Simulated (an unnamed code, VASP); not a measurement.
GaGe: VASP beside the unnamed code

```
CELL_PARAMETERS angstrom
0.00000 2.89784 2.89784
2.89784 0.00000 2.89784
2.89784 2.89784 0.00000
ATOMIC_POSITIONS crystal
Ge 0.00000 0.00000 0.00000
Ga 0.25000 0.25000 0.25000
```

Alike in both runs: task single point; functional PBE-based global hybrid with a share of 0.5 of exact exchange; k mesh 5 × 5 × 5; occupations fermi-dirac, width 0.05 eV; no spin polarisation.

|  | VASP | unnamed code |
| --- | --- | --- |
| version | VASP 6.6.1 | unnamed code |
| potentials or method | VASP PAW PBE potentials, release 64 (Ge_d, Ga_d) | unnamed-code PAW |
| plane-wave cutoff (eV) | 500 | 420 |
| valence electrons in the cell | 27 | 27 |

The unnamed code gave:

```
gap on the k mesh at the Fermi level (eV) : none
pressure (GPa)                            : -3.1
```

**Question.** Which values does VASP return?

**Answer.** gap on the k mesh at the Fermi level (eV): none; pressure (GPa): -3.2.

VASP's potentials were made for PBE, not for PBE-based global hybrid. A gap of «none» marks a metal or a gap that the smearing closes.

The k mesh is coarse, so the values compare programs but aren't converged.

Time and hardware:

- unnamed code: 22 s of wall time on 2 threads of an Arm Neoverse V1, started by `dft run input.yaml --threads 2 --pin off --max-ram 5632MiB --backend cpu --events-out ev --progress --plain --runs-dir out`.

Each time is that of a single run on a host shared with other jobs, which can slow it. A run may also have computed things that aren't shown. The unnamed code was a development build.
